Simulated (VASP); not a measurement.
Ga2Sb2CO: single point with PBE+D3(BJ)

Ga2Sb2CO, a slab with vacuum:

```
CELL_PARAMETERS angstrom
4.33438 0.00000 0.00000
-2.16719 3.75368 0.00000
0.00000 0.00000 23.61974
ATOMIC_POSITIONS crystal
Sb 0.00000 0.00000 0.16935
Sb 0.33333 0.66667 0.32597
Ga 0.33333 0.66667 0.20681
Ga 0.66667 0.33333 0.35859
O 0.77778 0.55556 0.50253
C 0.77778 0.55556 0.55122
```

```
Program             : VASP 6.6.1
Task                : single point
Functional          : PBE
Dispersion          : D3(BJ)
Potentials or basis : VASP PAW PBE potentials, release 64 (Sb, Ga_d, O, C)
Cutoff              : 520 eV
k mesh              : 6 × 6 × 1
Occupations         : gaussian, width 0.1 eV
Spin                : no spin polarisation
```

```json
{"Largest force": "0.700 eV/Å", "Band gap on the k mesh": "0.05 eV (least direct gap 0.12 eV)", "Dispersion energy per atom": "-0.164 eV"}
```

Forces on the atoms (eV/Å):
```
Sb   0.000  0.001  0.172
Sb   0.000 -0.004 -0.006
Ga   0.000  0.000 -0.153
Ga   0.000 -0.007 -0.017
O    0.000  0.016  0.699
C    0.000 -0.006 -0.695
```

Levels at points of the mesh, in eV from the valence-band top:
```
           k point  band 20  band 21  band 22  band 23  band 24  band 25  band 26  band 27
(0.00, 0.00, 0.00)    -1.15    -1.15     0.00     0.00     0.12     0.88     1.30     1.30
(0.50, 0.00, 0.00)    -2.54    -2.49    -1.30    -1.19     0.41     0.53     1.15     1.17
(0.00, 0.50, 0.00)    -2.54    -2.49    -1.30    -1.19     0.35     0.57     1.15     1.16
```

Wall time 2.2 min on 1 thread of Intel(R) Xeon(R) 6975P-C (Granite Rapids), with other jobs on the host, peak memory 0.53 GiB.

Caveat: spin-orbit coupling is left out, which moves the levels of the heavy elements.
